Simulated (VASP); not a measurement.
# ZrO2 (Fm-3m) in VASP: a series of runs, part 2 of 2

VASP 6.6.1. The steps go on from the part before.

## (3) Single point, LDA

This run uses another cell than the first one, of 10.77 Å³/atom.

Input file INCAR:

```
SYSTEM = ZrO2
ALGO = Normal ; EDIFF = 1E-6
ENCUT = 600 ; GGA = CA
GGA_COMPAT = .FALSE. ; ISIF = 2
ISMEAR = -1 ; LASPH = .TRUE.
LCHARG = .TRUE. ; LELF = .TRUE.
LREAL = .FALSE. ; LVHAR = .TRUE.
LWAVE = .FALSE. ; NBANDS = 19
NELM = 120 ; PREC = Accurate
SIGMA = 0.05
```

Input file KPOINTS:

```
k-points
0
G
  9 9 9
  0 0 0
```

Input file POSCAR:

```
ZrO2
1.0
    0.0000000000      2.5279911663      2.5279911663
    2.5279911663      0.0000000000      2.5279911663
    2.5279911663      2.5279911663      0.0000000000
Zr O
1 2
Direct
    0.0000000000      0.0000000000      0.0000000000
    0.7500000000      0.7500000000      0.7500000000
    0.2500000000      0.2500000000      0.2500000000
```

Potentials or basis: VASP PAW LDA potentials, release 64 (Zr_sv, O).

The run is started by

```bash
cat potpaw_LDA.64/Zr_sv/POTCAR potpaw_LDA.64/O/POTCAR > POTCAR
mpirun -np 1 vasp_std > vasp.out
```

OUTCAR:

```text
SYSTEM = ZrO2
   EDIFF = 1E-6
   ENCUT = 600
   GGA = CA
   ISIF = 2
   ISMEAR = -1
   LASPH = .TRUE.
   LREAL = .FALSE.
   NELM = 120
   PREC = Accurate

 ion  position               nearest neighbor table
   1  0.000  0.000  0.000-   2 2.19   3 2.19   2 2.19   2 2.19   2 2.19   3 2.19   3 2.19   3 2.19

   2  0.750  0.750  0.750-   1 2.19   1 2.19   1 2.19   1 2.19
   3  0.250  0.250  0.250-   1 2.19   1 2.19   1 2.19   1 2.19

  LATTYP: Found a face centered cubic cell.
 ALAT       =     5.0559823326

  Lattice vectors:

 A1 = (   0.0000000000,   2.5279911663,   2.5279911663)
 A2 = (   2.5279911663,   0.0000000000,   2.5279911663)
 A3 = (   2.5279911663,   2.5279911663,   0.0000000000)

Analysis of symmetry for initial positions (statically):
=====================================================================
 Subroutine PRICEL returns:
 Original cell was already a primitive cell.

 Routine SETGRP: Setting up the symmetry group for a
 face centered cubic supercell.

 Subroutine GETGRP returns: Found 48 space group operations
 (whereof 48 operations were pure point group operations)
 out of a pool of 48 trial point group operations.

The static configuration has the point symmetry O_h .

Analysis of symmetry for dynamics (positions and initial velocities):
=====================================================================
 Subroutine PRICEL returns:
 Original cell was already a primitive cell.

 Routine SETGRP: Setting up the symmetry group for a
 face centered cubic supercell.

 Subroutine GETGRP returns: Found 48 space group operations
 (whereof 48 operations were pure point group operations)
 out of a pool of 48 trial point group operations.

The dynamic configuration has the point symmetry O_h .

 Subroutine INISYM returns: Found 48 space group operations
 (whereof 48 operations are pure point group operations),
 and found     1 'primitive' translations

----------------------------------------------------------------------------------------

                                     Primitive cell

[... 112 lines left out ...]
     AMIX_MAG =   1.60;   BMIX_MAG =  1.00
  volume/ion in A,a.u.               =      10.77        72.68
  Fermi-wavevector in a.u.,A,eV,Ry     =   1.482608  2.801723 29.907329  2.198127
  Thomas-Fermi vector in A             =   2.596373
   LORBIT       =      0    0 simple, 1 ext, 2 COOP (PROOUT), +10 PAW based schemes
   GGA     = CA    functional components
   LHFCALC =     F    Hartree Fock is set to
   AEXX    =    0.0000 exact exchange contribution
   IVDW    =     0    specifies the selected vdW correction
   LEPSILON=     F    determine dielectric tensor
   LRPA    =     F    only Hartree local field effects (RPA)
 non-spin polarized calculation
  energy-cutoff  :      600.00
  volume of cell :       32.31
 maximum number of plane-waves:      1090
 NGX is ok and might be reduce to    30
   NGX = 15   NGY = 15   NGZ = 15

 number of electron      23.9999997 magnetization

 Free energy of the ion-electron system (eV)
  ---------------------------------------------------
  ext. energy  EPLUGINS =         0.00000000
  ---------------------------------------------------
  free energy    TOTEN  =       -31.36780267 eV

  energy without entropy =      -31.36780267  energy(sigma->0) =      -31.36780267

 E-fermi :   8.2674     XC(G=0): -12.3822

 val. band max:        7.1193354893   @ k =  -0.4444   0.4444   0.0000
 cond. band min:      10.4560748839   @ k =   0.0000   0.0000   0.0000
 fundamental gap:      3.3367393946
 Fermi energy:         8.2673672578

 k-point     1 :       0.0000    0.0000    0.0000
  band No.  band energies     occupation
      1     -40.4711      2.00000
      2     -18.4605      2.00000
      3     -18.4605      2.00000
      4     -18.4605      2.00000
      5     -10.8508      2.00000
      6      -8.1047      2.00000
[... 505 lines left out ...]
      6      -8.6107      2.00000
[... 11 lines left out ...]
     18      19.3353      0.00000
     19      22.1942      0.00000

 [... further k-points ...]

------------------------ aborting loop because EDIFF is reached ----------------------------------------

  FORCE on cell =-STRESS in cart. coord.  units (eV):
  Direction    XX          YY          ZZ          XY          YZ          ZX
  --------------------------------------------------------------------------------------
  -------------------------------------------------------------------------------------
  Total       -0.8211717     -0.8211717     -0.8211717      0.0000000      0.0000000     -0.0000000
  in kB      -40.7181357    -40.7181357    -40.7181357      0.0000000      0.0000000     -0.0000000
  external PRESSURE =     -40.7181357 kB  Pullay stress =       0.0000000 kB

 VOLUME and BASIS-vectors are now :
 -----------------------------------------------------------------------------
  energy-cutoff  :      600.00
  volume of cell :       32.31
      direct lattice vectors                 reciprocal lattice vectors
     0.000000000  2.527991166  2.527991166    -0.197785501  0.197785501  0.197785501
     2.527991166  0.000000000  2.527991166     0.197785501 -0.197785501  0.197785501
     2.527991166  2.527991166  0.000000000     0.197785501  0.197785501 -0.197785501

 POSITION                                       TOTAL-FORCE (eV/Angst)
 -----------------------------------------------------------------------------------
      0.00000      0.00000      0.00000         0.000000     -0.000000     -0.000000
      3.79199      3.79199      3.79199         0.000000      0.000000      0.000000
      1.26400      1.26400      1.26400        -0.000000     -0.000000     -0.000000
 -----------------------------------------------------------------------------------
    total drift:                                0.000000     -0.000000      0.000000

  FREE ENERGIE OF THE ION-ELECTRON SYSTEM (eV)
  ---------------------------------------------------
  free  energy   TOTEN  =       -31.3678026652 eV

  energy  without entropy=      -31.3678026652  energy(sigma->0) =      -31.36780267
```

OSZICAR:

```text
N       E                     dE             d eps       ncg     rms          rms(c)
DAV:   1     0.199046420365E+03    0.19905E+03   -0.15506E+04  1330   0.146E+03
DAV:   2    -0.270478516582E+02   -0.22609E+03   -0.21940E+03  1585   0.367E+02
DAV:   3    -0.372286294020E+02   -0.10181E+02   -0.10120E+02  1811   0.747E+01
DAV:   4    -0.375196783057E+02   -0.29105E+00   -0.29048E+00  1846   0.102E+01
DAV:   5    -0.375240720389E+02   -0.43937E-02   -0.43932E-02  1672   0.114E+00    0.255E+01
DAV:   6    -0.315709116854E+02    0.59532E+01   -0.22458E+01  1412   0.389E+01    0.920E+00
DAV:   7    -0.314393448020E+02    0.13157E+00   -0.10092E+00  1574   0.793E+00    0.747E+00
DAV:   8    -0.313897577081E+02    0.49587E-01   -0.40165E-01  1501   0.560E+00    0.334E+00
DAV:   9    -0.313678857646E+02    0.21872E-01   -0.67533E-02  1460   0.231E+00    0.425E-01
DAV:  10    -0.313680187645E+02   -0.13300E-03   -0.42786E-03  1622   0.628E-01    0.361E-01
DAV:  11    -0.313678029522E+02    0.21581E-03   -0.78786E-04  1465   0.282E-01    0.369E-02
DAV:  12    -0.313678057831E+02   -0.28309E-05   -0.44962E-05  1864   0.471E-02    0.344E-02
DAV:  13    -0.313678026325E+02    0.31506E-05   -0.99851E-06  1508   0.246E-02    0.329E-03
DAV:  14    -0.313678026652E+02   -0.32679E-07   -0.94083E-07   889   0.102E-02
   1 F= -.31367803E+02 E0= -.31367803E+02  d E =-.462491E-11
```

Run time: 66 s. Hardware: 1 thread of Intel Xeon 8259CL, shared host; peak memory 0.16 GiB.

What came out:

```
Free energy            : -31.3678 eV
Pressure               : -4.1 GPa
Band gap on the k mesh : 3.34 eV (least direct gap 3.83 eV)
```

Levels at points of the mesh, in eV from the valence-band top:
```tsv
k point	band 10	band 11	band 12	band 13	band 14	band 15
(0.00, 0.00, 0.00)	-0.50	-0.50	-0.50	3.34	3.34	6.59
```

Caveat: the cell stands under tension; an odd mesh through Γ misses points on the zone boundary, where band edges can lie.

## (4) Single point, PBEsol

This run uses another cell than the first one, of 11.21 Å³/atom.

Input file INCAR:

```
  PREC = Accurate
  ENCUT = 600
  EDIFF = 1E-6
  ISMEAR = -1
  SIGMA = 0.05
  LREAL = False
  LASPH = True
  NELM = 120
  ALGO = Normal
  ISIF = 2
  LWAVE = False
  LCHARG = True
  GGA = PS
  LELF = True
  LVHAR = True
  NBANDS = 19
  GGA_COMPAT = False
```

Input file KPOINTS:

```
Automatic mesh
0
Gamma
  9 9 9
```

Input file POSCAR:

```
ZrO2
1.0
    0.0000000000      2.5619279831      2.5619279831
    2.5619279831      0.0000000000      2.5619279831
    2.5619279831      2.5619279831      0.0000000000
Zr O
1 2
Direct
    0.0000000000      0.0000000000      0.0000000000
    0.7500000000      0.7500000000      0.7500000000
    0.2500000000      0.2500000000      0.2500000000
```

Potentials or basis: VASP PAW PBE potentials, release 64 (Zr_sv, O).

The run is started by

```bash
cat potpaw_PBE.64/Zr_sv/POTCAR potpaw_PBE.64/O/POTCAR > POTCAR
mpirun -np 1 vasp_std > vasp.out
```

It took 66 s on 1 thread of Intel Xeon 8259CL, shared host; peak memory 0.18 GiB.

It converged, with:

```
Free energy            : -29.9030 eV
Pressure               : -8.1 GPa
Band gap on the k mesh : 3.28 eV (least direct gap 3.76 eV)
```

Levels at points of the mesh, in eV from the valence-band top:
| k point | band 9 | band 10 | band 11 | band 12 | band 13 | band 14 | band 15 | band 16 |
| --- | --- | --- | --- | --- | --- | --- | --- | --- |
| (0.00, 0.00, 0.00) | -5.12 | -0.48 | -0.48 | -0.48 | 3.28 | 3.28 | 6.28 | 9.21 |

Caveat: the cell stands under tension; the PAW data sets were made with another functional, which shifts forces and pressure a little; an odd mesh through Γ misses points on the zone boundary, where band edges can lie.

## (5) The runs side by side

```csv
level,potentials or basis,cell,gap on the mesh (eV),pressure (GPa)
LDA,"VASP PAW LDA potentials, release 64 (Zr_sv, O)","a = 3.526 Å, angles 60.0°, 3 atoms",3.45,7.5
LDA,"VASP PAW LDA potentials, release 64 (Zr_sv, O)","a = 3.575 Å, angles 60.0°, 3 atoms",3.34,-4.1
PBEsol,"VASP PAW PBE potentials, release 64 (Zr_sv, O)","a = 3.623 Å, angles 60.0°, 3 atoms",3.28,-8.1
```

Alike in all rows: task single point; no spin polarisation; k mesh 9 × 9 × 9; cutoff (eV) 600; smearing fermi-dirac 0.05 eV.

Caveats: an odd mesh through Γ misses points on the zone boundary, where band edges can lie; the cell stands under tension (at least some runs); the cell stands under pressure (at least some runs); the PAW data sets were made with another functional, which shifts forces and pressure a little (at least some runs).

Total energies depend on the potentials used, so only differences within one code and one set of settings carry meaning.
